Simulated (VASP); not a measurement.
# H4C49O in VASP: single point with PBE+D3(BJ)

Aim: the single point of H4C49O with PBE+D3(BJ).

Program: VASP 6.6.1. These are calculated values, not measurements. Logs are shortened: lines on timing, memory, paths and dates and some standing lists are left out, and cuts for length are marked.

## 1. The cell of the first run

The cell holds a slab with vacuum, 54 atoms: a = 5.030 Å, b = 7.114 Å, c = 26.259 Å, α = 90.00°, β = 90.00°, γ = 90.00°.

## 2. Single point, PBE+D3(BJ)

INCAR reads:

```
SYSTEM = H4C49O
PREC = Accurate ; ENCUT = 520
EDIFF = 1E-7 ; ISMEAR = 0
SIGMA = 0.05 ; LREAL = Auto
LASPH = .TRUE. ; NELM = 80
ALGO = Normal ; ISIF = 2
LWAVE = .FALSE. ; LCHARG = .TRUE.
LDIPOL = .TRUE. ; IDIPOL = 3
DIPOL = 0.5 0.5 0.449 ; GGA = PE
IVDW = 12 ; LELF = .TRUE.
LVHAR = .TRUE. ; LVACPOTAV = .TRUE.
NBANDS = 136
```

KPOINTS reads:

```
regular mesh
0
G
  3 2 1
  0 0 0
```

POSCAR reads:

```
H4C49O
1.0
    5.0301999808      0.0000000000      0.0000000000
    0.0000000000      7.1137770343      0.0000000000
    0.0000000000      0.0000000000     26.2590499760
C O H
49 1 4
Direct
    0.2500000000      0.5000000000      0.3046568709
    0.2500000000      0.0000000000      0.3046568709
    0.7500000000      0.5000000000      0.3046568709
    0.7500000000      0.0000000000      0.3046568709
    0.5000000000      0.6250000000      0.3046568709
    0.5000000000      0.1250000000      0.3046568709
    0.0000000000      0.6250000000      0.3046568709
    0.0000000000      0.1250000000      0.3046568709
    0.5000000000      0.7500000000      0.3525470268
    0.5000000000      0.2500000000      0.3525470268
    0.0000000000      0.7500000000      0.3525470268
    0.0000000000      0.2500000000      0.3525470268
    0.7500000000      0.8750000000      0.3525470268
    0.7500000000      0.3750000000      0.3525470268
    0.2500000000      0.8750000000      0.3525470268
    0.2500000000      0.3750000000      0.3525470268
    0.7500000000      0.0000000000      0.4004371826
    0.7500000000      0.5000000000      0.4004371826
    0.2500000000      0.0000000000      0.4004371826
    0.2500000000      0.5000000000      0.4004371826
    0.0000000000      0.1250000000      0.4004371826
    0.0000000000      0.6250000000      0.4004371826
    0.5000000000      0.1250000000      0.4004371826
    0.5000000000      0.6250000000      0.4004371826
    0.0000487394      0.2505439833      0.4480479062
    0.0000545059      0.7506349568      0.4480385869
    0.4999583717      0.2503002084      0.4482306272
    0.5000127453      0.7504918083      0.4480916708
    0.2500358409      0.3743621545      0.4481227314
    0.2500328747      0.8745506687      0.4481661890
    0.7500298874      0.3742771756      0.4480212295
    0.7499418628      0.8743143274      0.4479817437
    0.2500589138      0.5048641955      0.4974276864
    0.2500494853      0.0045312087      0.4975448604
    0.7502170661      0.5045638534      0.4972907609
    0.7496819167      0.0047558661      0.4974658241
    0.5005087855      0.6205844175      0.4973859192
    0.4997789717      0.1210119456      0.4974053580
   -0.0000691093      0.6208087194      0.4973286103
    0.0000354634      0.1202479113      0.4975710787
    0.5001202532      0.7635285938      0.5384946130
    0.4999668739      0.2635677898      0.5393399998
    0.0008368490      0.7639129540      0.5383135220
    0.0000713185      0.2652887585      0.5379185294
    0.7496320933      0.8599961143      0.5375198356
    0.7497280220      0.3606368739      0.5377402983
    0.2498829629      0.8600482255      0.5383477468
    0.2501721936      0.3602485154      0.5378687998
    0.6096527560      0.8993796330      0.6577892627
    0.7326030871      1.0367192121      0.6260691108
    0.4562379966      0.9621403273      0.6824309012
    0.7669535618      0.8387509187      0.6816353135
    0.5183262587      0.7856569289      0.6350853408
    0.5948967304      1.1104747590      0.6086540338
```

Potentials or basis: VASP PAW PBE potentials, release 64 (C, O, H).

Launch:

```sh
cat potpaw_PBE.64/C/POTCAR potpaw_PBE.64/O/POTCAR potpaw_PBE.64/H/POTCAR > POTCAR
mpirun -np 1 vasp_std > vasp.out
```

OUTCAR:

```text
SYSTEM = H4C49O
   PREC = Accurate
   ENCUT = 520
   EDIFF = 1E-7
   ISMEAR = 0
   LREAL = Auto
   LASPH = .TRUE.
   NELM = 80
   ISIF = 2
   GGA = PE
   IVDW = 12
 IVDW          = 12

 ion  position               nearest neighbor table
   1  0.250  0.500  0.305-   5 1.54   7 1.54  16 1.54
   2  0.250  0.000  0.305-   6 1.54   8 1.54  15 1.54
   3  0.750  0.500  0.305-   5 1.54   7 1.54  14 1.54
   4  0.750  0.000  0.305-   6 1.54   8 1.54  13 1.54
   5  0.500  0.625  0.305-   1 1.54   3 1.54   9 1.54
   6  0.500  0.125  0.305-   2 1.54   4 1.54  10 1.54
   7  0.000  0.625  0.305-   1 1.54   3 1.54  11 1.54
   8  0.000  0.125  0.305-   2 1.54   4 1.54  12 1.54
   9  0.500  0.750  0.353-  24 1.54  15 1.54  13 1.54   5 1.54
  10  0.500  0.250  0.353-  23 1.54  16 1.54  14 1.54   6 1.54
  11  0.000  0.750  0.353-  22 1.54  15 1.54  13 1.54   7 1.54
  12  0.000  0.250  0.353-  21 1.54  16 1.54  14 1.54   8 1.54
  13  0.750  0.875  0.353-  17 1.54  11 1.54   9 1.54   4 1.54
  14  0.750  0.375  0.353-  18 1.54  12 1.54  10 1.54   3 1.54
[... 24 lines left out ...]
  39  1.000  0.621  0.497-  43 1.48  35 1.50  33 1.50  26 1.59
  40  0.000  0.120  0.498-  44 1.48  34 1.50  36 1.50  25 1.60
  41  0.500  0.764  0.538-  45 1.43  47 1.43  37 1.48
  42  0.500  0.264  0.539-  48 1.43  46 1.43  38 1.50
  43  0.001  0.764  0.538-  47 1.43  45 1.44  39 1.48
  44  0.000  0.265  0.538-  48 1.43  46 1.43  40 1.48
  45  0.750  0.860  0.538-  41 1.43  43 1.44  36 1.47
  46  0.750  0.361  0.538-  44 1.43  42 1.43  35 1.48
  47  0.250  0.860  0.538-  43 1.43  41 1.43  34 1.48
  48  0.250  0.360  0.538-  44 1.43  42 1.43  33 1.48
  49  0.610  0.899  0.658-  52 1.10  51 1.10  53 1.10  50 1.43
  50  0.733  0.037  0.626-  54 0.98  49 1.43
  51  0.456  0.962  0.682-  49 1.10
  52  0.767  0.839  0.682-  49 1.10
  53  0.518  0.786  0.635-  49 1.10
  54  0.595  0.110  0.609-  50 0.98

  LATTYP: Found a simple orthorhombic cell.
 ALAT       =     5.0301999808
 B/A-ratio  =     1.4142135624
 C/A-ratio  =     5.2202795269

  Lattice vectors:

 A1 = (   5.0301999808,   0.0000000000,   0.0000000000)
 A2 = (   0.0000000000,   7.1137770343,   0.0000000000)
 A3 = (   0.0000000000,   0.0000000000,  26.2590499760)

Analysis of symmetry for initial positions (statically):
=====================================================================
 Subroutine PRICEL returns:
 Original cell was already a primitive cell.

 Routine SETGRP: Setting up the symmetry group for a
 simple orthorhombic supercell.

 Subroutine GETGRP returns: Found  1 space group operations
 (whereof  1 operations were pure point group operations)
 out of a pool of  8 trial point group operations.

The static configuration has the point symmetry C_1 .

Analysis of symmetry for dynamics (positions and initial velocities):
=====================================================================
 Subroutine PRICEL returns:
 Original cell was already a primitive cell.

 Routine SETGRP: Setting up the symmetry group for a
 simple orthorhombic supercell.

 Subroutine GETGRP returns: Found  1 space group operations
 (whereof  1 operations were pure point group operations)
 out of a pool of  8 trial point group operations.

The dynamic configuration has the point symmetry C_1 .

 Subroutine INISYM returns: Found  1 space group operations
 (whereof  1 operations are pure point group operations),
 and found     1 'primitive' translations

----------------------------------------------------------------------------------------

                                     Primitive cell

  volume of cell :     939.6465

  direct lattice vectors                    reciprocal lattice vectors
     5.030199981  0.000000000  0.000000000     0.198799253  0.000000000  0.000000000
     0.000000000  7.113777034  0.000000000     0.000000000  0.140572300  0.000000000
     0.000000000  0.000000000 26.259049976     0.000000000  0.000000000  0.038082109

[... 116 lines left out ...]
----------------------------------------------------------------------------------------

 KPOINTS: regular mesh

Automatic generation of k-mesh.
 Grid dimensions read from file:
 generate k-points for:    3    2    1

 Generating k-lattice:

  Cartesian coordinates                     Fractional coordinates (reciprocal lattice)
     0.066266418  0.000000000  0.000000000     0.333333333  0.000000000  0.000000000
     0.000000000  0.070286150  0.000000000     0.000000000  0.500000000  0.000000000
     0.000000000  0.000000000  0.038082109     0.000000000  0.000000000  1.000000000

  Length of vectors
     0.066266418  0.070286150  0.038082109

  Shift w.r.t. Gamma in fractional coordinates (k-lattice)
     0.000000000  0.000000000  0.000000000

 Subroutine IBZKPT returns following result:
 ===========================================

 Found      4 irreducible k-points:

 Following reciprocal coordinates:
            Coordinates               Weight
  0.000000  0.000000  0.000000      1.000000
  0.333333  0.000000  0.000000      2.000000
  0.000000  0.500000  0.000000      1.000000
  0.333333  0.500000  0.000000      2.000000
   k-points           NKPTS =      4   k-points in BZ     NKDIM =      4   number of bands    NBANDS=    136
   number of dos      NEDOS =    301   number of ions     NIONS =     54
   total plane-waves  NPLWV = 423360
   dimension x,y,z NGX =    40 NGY =   54 NGZ =  196
   dimension x,y,z NGXF=    80 NGYF=  108 NGZF=  392
   ions per type =              49   1   4
   NGX,Y,Z   is equivalent  to a cutoff of  13.22, 12.62, 12.41 a.u.
   NGXF,Y,Z  is equivalent  to a cutoff of  26.44, 25.24, 24.82 a.u.
 SYSTEM =  H4C49O
   PREC   = accura    normal or accurate (medium, high low for compatibility)
   ISTART =      0    job   : 0-new  1-cont  2-samecut
   ICHARG =      2    charge: 1-file 2-atom 10-const
   ISPIN  =      1    spin polarized calculation?
   LNONCOLLINEAR =      F non collinear calculations
   LSORBIT =      F    spin-orbit coupling
   LASPH  =      T    aspherical Exc in radial PAW
   ENCUT  =  520.0 eV  38.22 Ry    6.18 a.u.   9.35 13.23 48.82*2*pi/ulx,y,z
   NELM   =     80;   NELMIN=  2; NELMDL= -5     # of ELM steps
   EDIFF  = 0.1E-06   stopping-criterion for ELM
   LREAL  =      T    real-space projection
   EDIFFG = 0.1E-05   stopping-criterion for IOM
   NSW    =      0    number of steps for IOM
   IBRION =     -1    ionic relax: 0-MD 1-quasi-New 2-CG
   NFREE  =      0    steps in history (QN), initial steepest desc. (CG)
   ISIF   =      2    stress and relaxation
   ISYM   =      2    0-nonsym 1-usesym 2-fastsym
   POTIM  = 0.5000    time-step for ionic-motion
   TEBEG  =    0.0;   TEEND  =   0.0 temperature during run
   PSTRESS=    0.0 pullay stress
   NELECT =     206.0000    total number of electrons
   NUPDOWN=      -1.0000    fix difference up-down
   EMIN   =  10.00;   EMAX   =-10.00  energy-range for DOS
   EFERMI =   0.00;   METHOD = LEGACY
   ISMEAR =     0;   SIGMA  =   0.05  broadening in eV -4-tet -1-fermi 0-gaus
   EFERMI_NEDOS =   21; number of points for ismear=-14 and -15
   IALGO  =     38    algorithm
   IMIX   =      4    mixing-type and parameters
     AMIX     =   0.40;   BMIX     =  1.00
     AMIX_MAG =   1.60;   BMIX_MAG =  1.00
  volume/ion in A,a.u.               =      17.40       117.43
  Fermi-wavevector in a.u.,A,eV,Ry     =   0.987133  1.865411 13.257950  0.974432
  Thomas-Fermi vector in A             =   2.118565
   LORBIT       =      0    0 simple, 1 ext, 2 COOP (PROOUT), +10 PAW based schemes
   GGA     = PE    functional components
   LHFCALC =     F    Hartree Fock is set to
   AEXX    =    0.0000 exact exchange contribution
   IVDW    =    12    specifies the selected vdW correction
   LEPSILON=     F    determine dielectric tensor
   LRPA    =     F    only Hartree local field effects (RPA)
 non-spin polarized calculation
 Gauss-broadening in eV      SIGMA  =   0.05
  energy-cutoff  :      520.00
  volume of cell :      939.65
 maximum number of plane-waves:     25414
 NGX is ok and might be reduce to    40

 dipolmoment           0.000000      0.000000      0.472788 electrons x Angstroem

 number of electron     206.0000021 magnetization

 dipolmoment           0.000000      0.000000     -0.256992 electrons x Angstroem

 Free energy of the ion-electron system (eV)
  ---------------------------------------------------
  ext. energy  EPLUGINS =         0.00000000
  ---------------------------------------------------
  free energy    TOTEN  =      -439.79630096 eV

  energy without entropy =     -439.77956651  energy(sigma->0) =     -439.78793374

 E-fermi :  -0.6577     XC(G=0):  -5.0083

 val. band max:       -0.7300750700   @ k =   0.0000   0.0000   0.0000
 cond. band min:      -0.6410910342   @ k =   0.3333   0.0000   0.0000
 fundamental gap:      0.0889840358
 Fermi energy:        -0.6577124822

 k-point     1 :       0.0000    0.0000    0.0000
  band No.  band energies     occupation
      1     -22.5219      2.00000
      2     -21.5456      2.00000
      3     -21.1389      2.00000
      4     -20.3478      2.00000
      5     -20.1503      2.00000
      6     -19.0234      2.00000
[... 461 lines left out ...]
    114       5.0871      0.00000
    115       5.0959      0.00000
 [bands above 115 left out]

------------------------ aborting loop because EDIFF is reached ----------------------------------------

 Edisp (eV)   -7.82998

 E8    (eV) :    -2.3272

  FORCE on cell =-STRESS in cart. coord.  units (eV):
  Direction    XX          YY          ZZ          XY          YZ          ZX
  --------------------------------------------------------------------------------------
  -------------------------------------------------------------------------------------
  Total     -12.92237    21.45040    -8.45307     0.03226    -0.10905    -0.03484
  in kB     -22.03374    36.57475   -14.41321     0.05501    -0.18594    -0.05941
  external pressure =        0.04 kB  Pullay stress =        0.00 kB

 VOLUME and BASIS-vectors are now :
 -----------------------------------------------------------------------------
  energy-cutoff  :      520.00
  volume of cell :      939.65
      direct lattice vectors                 reciprocal lattice vectors
     5.030199981  0.000000000  0.000000000     0.198799253  0.000000000  0.000000000
     0.000000000  7.113777034  0.000000000     0.000000000  0.140572300  0.000000000
     0.000000000  0.000000000 26.259049976     0.000000000  0.000000000  0.038082109

 POSITION                                       TOTAL-FORCE (eV/Angst)
 -----------------------------------------------------------------------------------
      1.25755      3.55689      8.00000        -0.024392      4.553584      0.973937
      1.25755      0.00000      8.00000         0.034576      4.585345      1.007567
      3.77265      3.55689      8.00000        -0.029790      4.559076      1.051769
      3.77265      0.00000      8.00000         0.024080      4.568530      0.973650
      2.51510      4.44611      8.00000         0.010156     -4.540971      0.974585
      2.51510      0.88922      8.00000        -0.021600     -4.586453      0.987100
[... 46 lines left out ...]
      2.60728      5.58899     16.67674        -0.006068     -0.012979      0.000951
      2.99245      0.78589     15.98268        -0.041422      0.066731     -0.058772
 -----------------------------------------------------------------------------------
    total drift:                               -0.006042      0.005093     -0.073524

  FREE ENERGIE OF THE ION-ELECTRON SYSTEM (eV)
  ---------------------------------------------------
  free  energy   TOTEN  =      -447.6262795136 eV

  energy  without entropy=     -447.6095450605  energy(sigma->0) =     -447.61791229

 vacuum level on the upper side and lower side of the slab         4.016         5.315
```

Run time: 18 min. Hardware: 1 thread of Intel Xeon 6975P-C (Granite Rapids), shared host; peak memory 0.99 GiB.

Results:

```yaml
Free_energy: -447.6263 eV
Largest_force: 4.695 eV/Å
Band_gap_on_the_k_mesh: zero (bands 103 and 104 overlap by 0.09 eV)
Dispersion_energy_per_atom: -0.145 eV
```

Forces in eV/Å, atoms in the order of the input:
```
C   -0.024  4.554  0.974
C    0.035  4.585  1.008
C   -0.030  4.559  1.052
C    0.024  4.569  0.974
C    0.010 -4.541  0.975
C   -0.022 -4.586  0.987
C    0.023 -4.559  1.016
C   -0.016 -4.588  0.991
C    0.026  1.034 -1.120
C   -0.021  1.007 -1.108
C   -0.027  1.018 -1.180
C    0.024  1.022 -1.140
C   -0.006 -0.999 -1.097
C    0.004 -1.007 -1.166
C    0.019 -0.995 -1.112
C   -0.019 -1.051 -1.072
C   -0.013  0.486  0.112
C   -0.009  0.471  0.110
C    0.013  0.469  0.104
C    0.003  0.463  0.076
C    0.012 -0.491  0.122
C    0.017 -0.475  0.108
C   -0.012 -0.463  0.086
C   -0.005 -0.460  0.084
C   -0.001 -0.005  0.010
C   -0.001 -0.007  0.010
C    0.000 -0.005  0.007
C   -0.001 -0.004  0.011
C    0.001  0.013  0.012
C    0.000  0.012  0.012
C    0.000  0.010  0.012
C    0.000  0.009  0.010
C   -0.003  0.002 -0.014
C    0.001  0.001 -0.015
C    0.000  0.003 -0.013
C    0.002  0.001 -0.012
C    0.008  0.002 -0.016
C   -0.003  0.008 -0.014
C   -0.004  0.004 -0.015
C    0.001 -0.006 -0.010
C   -0.004 -0.026  0.035
C    0.001 -0.016  0.040
C    0.002 -0.020  0.036
C    0.002 -0.017  0.036
C   -0.004  0.006  0.024
C   -0.004  0.008  0.021
C   -0.003  0.000  0.036
C    0.001  0.003  0.024
C   -0.025 -0.095  0.086
O    0.083  0.041 -0.025
H    0.001  0.001 -0.007
H   -0.010  0.004 -0.004
H   -0.006 -0.013  0.001
H   -0.041  0.067 -0.059
```

Levels at points of the mesh, in eV from the Fermi level:
```csv
k point,band 100,band 101,band 102,band 103,band 104,band 105,band 106,band 107
"(0.00, 0.00, 0.00)",-0.37,-0.21,-0.18,-0.11,-0.07,0.07,0.09,0.38
"(0.00, 0.50, 0.00)",-0.36,-0.34,-0.33,-0.21,0.06,0.09,0.09,0.20
```

Caveat: the k points lie up to 0.44 Å⁻¹ apart.

The gap in the log of VASP goes by the Fermi energy; the results here count the filled bands.